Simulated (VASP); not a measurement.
**ZrS2 (m.b): single point with PBEsol+D3(BJ)**

Slab: ZrS2 (m.b), a slab with vacuum.

```
S Zr
1.0
     6.24443    0.00000    0.00000
    -3.12221    5.40783    0.00000
     0.00000    0.00000   24.24000
S Zr
6 3
Direct
  0.66667 0.66667 0.56538
  0.33542 0.99639 0.56536
  0.00570 0.33546 0.56536
  0.33633 0.33075 0.68539
  0.00002 0.66571 0.68539
  0.67131 0.00208 0.68539
  0.33590 0.66618 0.62677
  0.00256 0.99952 0.62481
  0.66921 0.33284 0.62421
```

* Program: VASP 6.6.1
* Task: single point
* Functional: PBEsol
* Dispersion: D3(BJ)
* Potentials or basis: VASP PAW PBE potentials, release 64 (S, Zr_sv)
* Cutoff: 400 eV
* k mesh: 6 × 6 × 1
* Occupations: gaussian, width 0.04 eV
* Spin: no spin polarisation

```yaml
Largest_force: 0.093 eV/Å
Band_gap_on_the_k_mesh: 0.96 eV
Dispersion_energy_per_atom: -0.201 eV
```

Forces in eV/Å, atoms in the order of the input:
```
S    0.038  0.002 -0.085
S   -0.022  0.034 -0.081
S   -0.020 -0.035 -0.080
S    0.004  0.004  0.036
S    0.002 -0.004  0.036
S   -0.003  0.000  0.035
Zr  -0.001  0.000  0.033
Zr   0.001  0.001  0.042
Zr   0.002 -0.001  0.066
```

Levels at points of the mesh, in eV from the valence-band top:
```tsv
k point	band 34	band 35	band 36	band 37	band 38	band 39
(0.00, 0.00, 0.00)	-1.00	0.00	0.00	1.62	1.62	2.43
(0.50, 0.00, 0.00)	-0.95	-0.59	-0.58	0.96	2.02	2.03
(0.00, 0.50, 0.00)	-0.95	-0.59	-0.59	0.96	2.02	2.03
(0.50, 0.50, 0.00)	-0.95	-0.59	-0.58	0.96	2.02	2.03
```

Wall time 12 min on 1 thread of AMD EPYC 9R45 96-Core Processor (Zen 5) (shared host), peak memory 0.79 GiB.

Caveat: the PAW data sets were made with another functional, which shifts forces and pressure a little.
